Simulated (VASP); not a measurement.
## AcAs: single point with PBEsol

The system is AcAs.

```
Ac As
1.0
     4.34000    0.00000    0.00000
    -2.17000    3.75855    0.00000
     0.00000    0.00000    3.97608
Ac As
1 1
Direct
  0.00000 0.00000 0.00000
  0.66667 0.33333 0.50000
```

```json
{
 "Program": "VASP 6.6.1",
 "Task": "single point",
 "Functional": "PBEsol",
 "Potentials or basis": "VASP PAW PBE potentials, release 64 (Ac, As)",
 "Cutoff": "520 eV",
 "k mesh": "8 × 8 × 8",
 "Occupations": "gaussian, width 0.05 eV",
 "Spin": "no spin polarisation"
}
```

The pressure is -0.5 GPa and the band gap on the k mesh is 0.08 eV (least direct gap 0.19 eV).

Stress tensor (GPa, compression positive):
```
-0.51  0.00  0.00
 0.00 -0.51  0.00
 0.00  0.00 -0.59
```

Levels at points of the mesh, in eV from the valence-band top:
```csv
k point,band 4,band 5,band 6,band 7,band 8,band 9,band 10,band 11,band 12,band 13
"(0.00, 0.00, 0.00)",-14.37,-10.10,-1.04,-1.04,-0.18,0.41,1.36,3.90,3.90,4.77
"(0.50, 0.00, 0.00)",-14.28,-8.97,-3.07,-0.77,-0.25,0.08,3.80,4.18,4.38,4.64
"(0.00, 0.00, 0.50)",-14.43,-8.52,-3.80,-0.72,-0.72,1.99,1.99,3.06,3.07,3.07
"(0.50, 0.00, 0.50)",-14.55,-9.29,-2.40,-1.66,-1.64,1.82,3.77,4.72,5.30,5.48
```

It took 16 s on 1 thread of Intel(R) Xeon(R) 6975P-C (Granite Rapids), on a shared host, peak memory 0.23 GiB.

Caveat: the PAW data sets were made with another functional, which shifts forces and pressure a little; spin-orbit coupling is left out, which moves the levels of the heavy elements. A k mesh can miss the band edges.
